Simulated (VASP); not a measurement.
# BN (P6_3mc) in VASP: a series of runs

BN is run at these levels: PBE; tasks: single point.

Everything below comes from runs of VASP 6.6.1. Logs are shortened: lines on timing, memory, paths and dates and some standing lists are left out, and cuts for length are marked.

## 1. The cell of the first run

Symmetry: P6_3mc, No. 186, hexagonal system. Conventional cell: a = 2.502 Å, b = 2.502 Å, c = 4.403 Å, α = 90.00°, β = 90.00°, γ = 120.00°. Within 2.0 Å of B (site symmetry 3m) lie 4 N at 1.53 to 1.70 Å. Within 2.0 Å of N (site symmetry 3m) lie 4 B at 1.53 to 1.70 Å.

## 2. Single point, PBE

INCAR reads:

```
PREC = Accurate ; ENCUT = 600
EDIFF = 1E-6 ; ISMEAR = 0
SIGMA = 0.05 ; LREAL = F
LASPH = T ; NELM = 120
ALGO = Normal ; ISIF = 2
LWAVE = F ; LCHARG = T
GGA = PE ; LELF = T
LVHAR = T ; NBANDS = 16
GGA_COMPAT = F
```

KPOINTS reads:

```
regular mesh
0
Gamma
  12 12 6
```

POSCAR reads:

```
BN
1.0
    2.5023501209      0.0000000000      0.0000000000
   -1.2511750604      2.1670987739      0.0000000000
    0.0000000000      0.0000000000      4.4028850377
B N
2 2
Direct
    0.6666666667      0.3333333333      0.9998064452
    0.3333333333      0.6666666667      0.4998064452
    0.6666666667      0.3333333333      0.6133579732
    0.3333333333      0.6666666667      0.1133579732
```

Potentials or basis: VASP PAW PBE potentials, release 64 (B, N).

Started as:

```
$ cat potpaw_PBE.64/B/POTCAR potpaw_PBE.64/N/POTCAR > POTCAR
$ mpirun -np 1 vasp_std > vasp.out
```

OUTCAR:

```text
PREC = Accurate
   ENCUT = 600
   EDIFF = 1E-6
   ISMEAR = 0
   LREAL = F
   LASPH = T
   NELM = 120
   ISIF = 2
   GGA = PE

 ion  position               nearest neighbor table
   1  0.667  0.333  1.000-   4 1.53   4 1.53   4 1.53   3 1.70
   2  0.333  0.667  0.500-   3 1.53   3 1.53   3 1.53   4 1.70
   3  0.667  0.333  0.613-   2 1.53   2 1.53   2 1.53   1 1.70
   4  0.333  0.667  0.113-   1 1.53   1 1.53   1 1.53   2 1.70

  LATTYP: Found a hexagonal cell.
 ALAT       =     2.5023501209
 C/A-ratio  =     1.7595000000

  Lattice vectors:

 A1 = (   2.5023501209,   0.0000000000,   0.0000000000)
 A2 = (  -1.2511750604,   2.1670987739,   0.0000000000)
 A3 = (   0.0000000000,   0.0000000000,   4.4028850377)

Analysis of symmetry for initial positions (statically):
=====================================================================
 Subroutine PRICEL returns:
 Original cell was already a primitive cell.

 Routine SETGRP: Setting up the symmetry group for a
 hexagonal supercell.

 Subroutine GETGRP returns: Found 12 space group operations
 (whereof  6 operations were pure point group operations)
 out of a pool of 24 trial point group operations.

The static configuration has the point symmetry C_3v.
 The point group associated with its full space group is C_6v.

Analysis of symmetry for dynamics (positions and initial velocities):
=====================================================================
 Subroutine PRICEL returns:
 Original cell was already a primitive cell.

 Routine SETGRP: Setting up the symmetry group for a
 hexagonal supercell.

 Subroutine GETGRP returns: Found 12 space group operations
 (whereof  6 operations were pure point group operations)
 out of a pool of 24 trial point group operations.

The dynamic configuration has the point symmetry C_3v.
 The point group associated with its full space group is C_6v.

 Subroutine INISYM returns: Found 12 space group operations
 (whereof  6 operations are pure point group operations),
 and found     1 'primitive' translations

----------------------------------------------------------------------------------------

                                     Primitive cell

  volume of cell :      23.8761

  direct lattice vectors                    reciprocal lattice vectors
     2.502350121  0.000000000  0.000000000     0.399624334  0.230723217  0.000000000
    -1.251175060  2.167098774  0.000000000     0.000000000  0.461446433  0.000000000
     0.000000000  0.000000000  4.402885038     0.000000000  0.000000000  0.227123804

  length of vectors
     2.502350121  2.502350121  4.402885038     0.461446433  0.461446433  0.227123804

  position of ions in fractional coordinates (direct lattice)
     0.666666667  0.333333333  0.999806445
     0.333333333  0.666666667  0.499806445
     0.666666667  0.333333333  0.613357973
     0.333333333  0.666666667  0.113357973

  ion indices of the primitive-cell ions
   primitive index   ion index
                 1           1
                 2           2
                 3           3
                 4           4

----------------------------------------------------------------------------------------

 KPOINTS: regular mesh

Automatic generation of k-mesh.
 Grid dimensions read from file:
 generate k-points for:   12   12    6

 Generating k-lattice:

  Cartesian coordinates                     Fractional coordinates (reciprocal lattice)
     0.033302028  0.019226935  0.000000000     0.083333333  0.000000000  0.000000000
     0.000000000  0.038453869  0.000000000     0.000000000  0.083333333  0.000000000
     0.000000000  0.000000000  0.037853967     0.000000000  0.000000000  0.166666667

  Length of vectors
     0.038453869  0.038453869  0.037853967

  Shift w.r.t. Gamma in fractional coordinates (k-lattice)
     0.000000000  0.000000000  0.000000000

 Subroutine IBZKPT returns following result:
 ===========================================

 Found     76 irreducible k-points:

 Following reciprocal coordinates:
            Coordinates               Weight
[... 46 lines left out ...]
 Fermi energy:         7.5442008987

 k-point     1 :       0.0000    0.0000    0.0000
  band No.  band energies     occupation
      1     -12.9064      2.00000
      2      -9.3595      2.00000
      3      -3.3537      2.00000
      4       5.6502      2.00000
      5       5.6502      2.00000
      6       7.2104      2.00000
[... 8 lines left out ...]
     15      19.2601      0.00000
     16      22.4920      0.00000

 k-point     2 :       0.0833    0.0000    0.0000
  band No.  band energies     occupation
      1     -12.7504      2.00000
      2      -9.2335      2.00000
      3      -3.1914      2.00000
      4       4.9472      2.00000
      5       5.3576      2.00000
      6       6.5895      2.00000
[... 8 lines left out ...]
     15      19.7268      0.00000
     16      22.2913      0.00000

 k-point     3 :       0.1667    0.0000    0.0000
  band No.  band energies     occupation
      1     -12.2872      2.00000
      2      -8.8686      2.00000
      3      -2.7103      2.00000
      4       3.2395      2.00000
      5       4.6692      2.00000
      6       5.1202      2.00000
[... 8 lines left out ...]
     15      21.0022      0.00000
     16      21.8115      0.00000

 k-point     4 :       0.2500    0.0000    0.0000
  band No.  band energies     occupation
      1     -11.5344      2.00000
      2      -8.3155      2.00000
      3      -1.9332      2.00000
      4       1.1808      2.00000
      5       3.2784      2.00000
      6       3.8963      2.00000
[... 8 lines left out ...]
     15      22.5011      0.00000
     16      22.6218      0.00000
[... 324 lines left out ...]
 k-point    22 :       0.1667    0.0000    0.1667
  band No.  band energies     occupation
      1     -12.1411      2.00000
      2      -9.2819      2.00000
      3      -2.0278      2.00000
      4       3.3524      2.00000
      5       4.7716      2.00000
      6       4.8542      2.00000
[... 8 lines left out ...]
     15      20.9529      0.00000
     16      21.7953      0.00000

 k-point    23 :       0.2500    0.0000    0.1667
  band No.  band energies     occupation
      1     -11.3930      2.00000
      2      -8.6876      2.00000
      3      -1.3518      2.00000
      4       1.3454      2.00000
      5       3.0022      2.00000
      6       4.0053      2.00000
[... 8 lines left out ...]
     15      22.2337      0.00000
     16      22.6420      0.00000

 k-point    24 :       0.3333    0.0000    0.1667
  band No.  band energies     occupation
      1     -10.4033      2.00000
      2      -8.0087      2.00000
      3      -1.1103      2.00000
      4       0.0850      2.00000
      5       1.1488      2.00000
      6       3.3582      2.00000
[... 8 lines left out ...]
     15      23.4710      0.00000
     16      23.6702      0.00000

 [... further k-points ...]

------------------------ aborting loop because EDIFF is reached ----------------------------------------

  FORCE on cell =-STRESS in cart. coord.  units (eV):
  Direction    XX          YY          ZZ          XY          YZ          ZX
  --------------------------------------------------------------------------------------
  -------------------------------------------------------------------------------------
  Total        3.2448156      3.2448156     -4.3079824      0.0000000     -0.0000000      0.0000000
  in kB      217.7391266    217.7391266   -289.0815506      0.0000000     -0.0000000      0.0000000
  external PRESSURE =      48.7989009 kB  Pullay stress =       0.0000000 kB

 VOLUME and BASIS-vectors are now :
 -----------------------------------------------------------------------------
  energy-cutoff  :      600.00
  volume of cell :       23.88
      direct lattice vectors                 reciprocal lattice vectors
     2.502350121  0.000000000  0.000000000     0.399624334  0.230723217  0.000000000
    -1.251175060  2.167098774  0.000000000     0.000000000  0.461446433  0.000000000
     0.000000000  0.000000000  4.402885038     0.000000000  0.000000000  0.227123804

 POSITION                                       TOTAL-FORCE (eV/Angst)
 -----------------------------------------------------------------------------------
      1.25118      0.72237      4.40203         0.000000     -0.000000     -0.698598
     -0.00000      1.44473      2.20059        -0.000000      0.000000     -0.698598
      1.25118      0.72237      2.70054        -0.000000      0.000000      0.698598
     -0.00000      1.44473      0.49910        -0.000000      0.000000      0.698598
 -----------------------------------------------------------------------------------
    total drift:                               -0.000000     -0.000000      0.000577

  FREE ENERGIE OF THE ION-ELECTRON SYSTEM (eV)
  ---------------------------------------------------
  free  energy   TOTEN  =       -34.6305640470 eV

  energy  without entropy=      -34.6305640470  energy(sigma->0) =      -34.63056405
```

Wall time 23 s (1 thread of Intel Xeon 8481C, shared host); peak memory 0.15 GiB.

Results:

| Quantity | Value |
| --- | --- |
| Free energy | -34.6306 eV |
| Pressure | 4.9 GPa |
| Largest force | 0.699 eV/Å |
| Band gap on the k mesh | 5.67 eV (least direct gap 6.35 eV) |

Forces on the atoms (eV/Å):
```
B    0.000  0.000 -0.699
B    0.000  0.000 -0.699
N    0.000  0.000  0.699
N    0.000  0.000  0.699
```

Caveat: the stress differs along the axes, from -29 to 22 GPa.

## 3. Single point, PBE

INCAR reads:

```
SYSTEM = BN
ALGO     = Normal         ! electronic algorithm
EDIFF    = 1E-6           ! SCF threshold, eV
ENCUT    = 600            ! plane-wave cutoff, eV
GGA      = PE             ! functional
GGA_COMPAT= .False.      
ISIF     = 2              ! what is computed and relaxed
ISMEAR   = 0              ! smearing method
LASPH    = .True.         ! aspherical terms in the spheres
LCHARG   = .False.        ! write CHGCAR
LREAL    = .False.        ! projectors in reciprocal space
LWAVE    = .False.        ! write WAVECAR
NBANDS   = 16             ! bands
NELM     = 120            ! most SCF steps
PREC     = Accurate       ! precision mode
SIGMA    = 0.05           ! smearing width, eV
```

KPOINTS reads:

```
k-points
0
Gamma
  12 12 6
  0 0 0
```

POSCAR reads:

```
BN
1.0
    2.6266166594      0.0000000000      0.0000000000
   -1.3133083297      2.2747167531      0.0000000000
    0.0000000000      0.0000000000      3.9961345856
B N
2 2
Direct
    0.6666666667      0.3333333333      0.9998064452
    0.3333333333      0.6666666667      0.4998064452
    0.6666666667      0.3333333333      0.6843714630
    0.3333333333      0.6666666667      0.1843714630
```

Potentials or basis: VASP PAW PBE potentials, release 64 (B, N).

Started as:

```
$ cat potpaw_PBE.64/B/POTCAR potpaw_PBE.64/N/POTCAR > POTCAR
$ mpirun -np 1 vasp_std > vasp.out
```

Wall time 28 s (1 thread of Intel Xeon (Emerald Rapids), shared host); peak memory 0.16 GiB.

It converged, with:

| Property | Result |
| --- | --- |
| Free energy | -31.8960 eV |
| Pressure | 45.9 GPa |
| Largest force | 12.244 eV/Å |
| Band gap on the k mesh | 2.26 eV (least direct gap 5.63 eV) |

Forces on the atoms (eV/Å):
```
B     0.000   0.000  12.244
B     0.000   0.000  12.244
N     0.000   0.000 -12.244
N     0.000   0.000 -12.244
```

Stress tensor (GPa, compression positive):
```
-16.21   0.00   0.00
  0.00 -16.21   0.00
  0.00   0.00 170.18
```

Levels at points of the mesh, in eV from the valence-band top:
| k point | band 4 | band 5 | band 6 | band 7 | band 8 | band 9 | band 10 | band 11 | band 12 | band 13 |
| --- | --- | --- | --- | --- | --- | --- | --- | --- | --- | --- |
| (0.00, 0.00, 0.00) | -3.60 | -3.29 | -3.29 | 0.00 | 0.00 | 6.73 | 6.73 | 7.71 | 8.48 | 12.14 |
| (0.50, 0.00, 0.00) | -7.67 | -7.47 | -6.01 | -5.81 | -0.93 | 5.50 | 5.53 | 6.38 | 9.77 | 14.66 |
| (0.00, 0.00, 0.50) | -6.97 | -1.92 | -1.92 | -1.92 | -1.92 | 8.00 | 8.00 | 9.07 | 9.07 | 9.07 |
| (0.50, 0.00, 0.50) | -10.48 | -4.78 | -4.78 | -4.03 | -4.03 | 5.53 | 5.53 | 10.69 | 10.69 | 11.87 |

Caveat: the stress differs along the axes, from -16 to 170 GPa; forces of over 1 eV/Å act on the atoms, so gaps and moduli don't describe the material at rest. A k mesh can miss the band edges.

## 4. Single point, PBE

INCAR reads:

```
ALGO     = Normal         # electronic algorithm
EDIFF    = 1E-6           # SCF threshold, eV
ENCUT    = 600            # plane-wave cutoff, eV
GGA      = PE             # functional
GGA_COMPAT= False        
ISIF     = 2              # what is computed and relaxed
ISMEAR   = 0              # smearing method
LASPH    = True           # aspherical terms in the spheres
LCHARG   = False          # write CHGCAR
LREAL    = False          # projectors in reciprocal space
LWAVE    = False          # write WAVECAR
NBANDS   = 16             # bands
NELM     = 120            # most SCF steps
PREC     = Accurate       # precision mode
SIGMA    = 0.05           # smearing width, eV
```

KPOINTS reads:

```
k-points
0
Gamma
  12 12 6
```

POSCAR reads:

```
BN
1.0
    2.4899120878      0.0000000000      0.0000000000
   -1.2449560439      2.1563271213      0.0000000000
    0.0000000000      0.0000000000      4.4469829889
B N
2 2
Direct
    0.6666666667      0.3333333333      0.9998064452
    0.3333333333      0.6666666667      0.4998064452
    0.6666666667      0.3333333333      0.5778512283
    0.3333333333      0.6666666667      0.0778512283
```

Started as:

```
$ cat potpaw_PBE.64/B/POTCAR potpaw_PBE.64/N/POTCAR > POTCAR
$ mpirun -np 1 vasp_std > vasp.out
```

Run time: 33 s. Hardware: 1 thread of Intel Xeon 8481C, shared host; peak memory 0.15 GiB.

It converged, with:

```yaml
Free_energy: -34.1557 eV
Pressure: 21.4 GPa
Largest_force: 1.579 eV/Å
Band_gap_on_the_k_mesh: 4.69 eV (least direct gap 5.88 eV)
```

Forces in eV/Å, atoms in the order of the input:
```
B    0.000  0.000 -1.579
B    0.000  0.000 -1.579
N    0.000  0.000  1.579
N    0.000  0.000  1.579
```

Stress tensor (GPa, compression positive):
```
30.85  0.00  0.00
 0.00 30.85  0.00
 0.00  0.00  2.38
```

Levels at points of the mesh, in eV from the valence-band top:
| k point | band 4 | band 5 | band 6 | band 7 | band 8 | band 9 | band 10 | band 11 | band 12 | band 13 |
| --- | --- | --- | --- | --- | --- | --- | --- | --- | --- | --- |
| (0.00, 0.00, 0.00) | -2.56 | -2.56 | -1.37 | -1.37 | -0.05 | 5.88 | 9.17 | 9.17 | 10.68 | 11.29 |
| (0.50, 0.00, 0.00) | -9.38 | -6.13 | -5.60 | -3.96 | -3.09 | 6.26 | 7.06 | 10.10 | 10.30 | 12.95 |
| (0.00, 0.00, 0.50) | -6.14 | -2.00 | -2.00 | -2.00 | -2.00 | 9.79 | 9.79 | 10.10 | 10.10 | 10.10 |
| (0.50, 0.00, 0.50) | -10.61 | -4.85 | -4.85 | -3.03 | -3.03 | 5.04 | 5.04 | 9.00 | 9.00 | 15.98 |

Caveat: the stress differs along the axes, from 2 to 31 GPa; forces of over 1 eV/Å act on the atoms, so gaps and moduli don't describe the material at rest.

## 5. Single point, PBE

INCAR reads:

```
SYSTEM = BN
PREC = Accurate ; ENCUT = 600
EDIFF = 1E-6 ; ISMEAR = 0
SIGMA = 0.05 ; LREAL = .FALSE.
LASPH = .TRUE. ; NELM = 120
ALGO = Normal ; ISIF = 2
LWAVE = .FALSE. ; LCHARG = .TRUE.
GGA = PE ; LELF = .TRUE.
LVHAR = .TRUE. ; NBANDS = 16
GGA_COMPAT = .FALSE.
```

KPOINTS reads:

```
Automatic mesh
0
G
  12 12 6
  0 0 0
```

POSCAR reads:

```
BN
1.0
    2.5279428491      0.0000000000      0.0000000000
   -1.2639714246      2.1892627267      0.0000000000
    0.0000000000      0.0000000000      4.3141872663
B N
2 2
Direct
    0.6666666667      0.3333333333      0.9998064452
    0.3333333333      0.6666666667      0.4998064452
    0.6666666667      0.3333333333      0.6843714630
    0.3333333333      0.6666666667      0.1843714630
```

Started as:

```
$ cat potpaw_PBE.64/B/POTCAR potpaw_PBE.64/N/POTCAR > POTCAR
$ mpirun -np 1 vasp_std > vasp.out
```

It took 32 s on 1 thread of Intel Xeon 8481C, shared host; peak memory 0.15 GiB.

It converged, with:

```yaml
Free_energy: -32.9493 eV
Pressure: 16.3 GPa
Largest_force: 8.211 eV/Å
Band_gap_on_the_k_mesh: 1.22 eV (least direct gap 5.61 eV)
```

Forces on the atoms (eV/Å):
```
B    0.000  0.000  8.211
B    0.000  0.000  8.211
N    0.000  0.000 -8.211
N    0.000  0.000 -8.211
```

Stress tensor (GPa, compression positive):
```
15.58  0.00  0.00
 0.00 15.58  0.00
 0.00  0.00 17.62
```

Levels at points of the mesh, in eV from the valence-band top:
| k point | band 6 | band 7 | band 8 | band 9 | band 10 | band 11 |
| --- | --- | --- | --- | --- | --- | --- |
| (0.00, 0.00, 0.00) | -2.52 | 0.00 | 0.00 | 6.94 | 6.94 | 8.50 |
| (0.50, 0.00, 0.00) | -7.02 | -5.29 | -1.55 | 4.29 | 6.01 | 6.34 |
| (0.00, 0.00, 0.50) | -1.46 | -1.46 | -1.46 | 9.04 | 9.04 | 9.04 |
| (0.50, 0.00, 0.50) | -5.90 | -3.86 | -3.86 | 4.71 | 4.71 | 9.60 |

Caveat: the cell stands under pressure; forces of over 1 eV/Å act on the atoms, so gaps and moduli don't describe the material at rest.

## 6. Overview

| cell | gap on the mesh (eV) | pressure (GPa) | largest force (eV/Å) |
| --- | --- | --- | --- |
| a = 2.502, b = 2.502, c = 4.403 Å, angles 90.0, 90.0, 120.0°, 4 atoms, atomic positions A | 5.67 | 4.9 | 0.70 |
| a = 2.627, b = 2.627, c = 3.996 Å, angles 90.0, 90.0, 120.0°, 4 atoms, atomic positions B | 2.26 | 45.9 | 12.24 |
| a = 2.490, b = 2.490, c = 4.447 Å, angles 90.0, 90.0, 120.0°, 4 atoms, atomic positions C | 4.69 | 21.4 | 1.58 |
| a = 2.528, b = 2.528, c = 4.314 Å, angles 90.0, 90.0, 120.0°, 4 atoms, atomic positions B | 1.22 | 16.3 | 8.21 |

Alike in all rows: task single point; level PBE; potentials or basis VASP PAW PBE potentials, release 64 (B, N); no spin polarisation; k mesh 12 × 12 × 6; cutoff (eV) 600; smearing gaussian 0.05 eV.

Caveats: forces of over 1 eV/Å act on the atoms, so gaps and moduli don't describe the material at rest (at least some runs); the stress differs along the axes, from -29 to 22 GPa (at least some runs); the stress differs along the axes, from -16 to 170 GPa (at least some runs); the stress differs along the axes, from 2 to 31 GPa (at least some runs); the cell stands under pressure (at least some runs).

Total energies depend on the potentials used, so only differences within one code and one set of settings carry meaning.
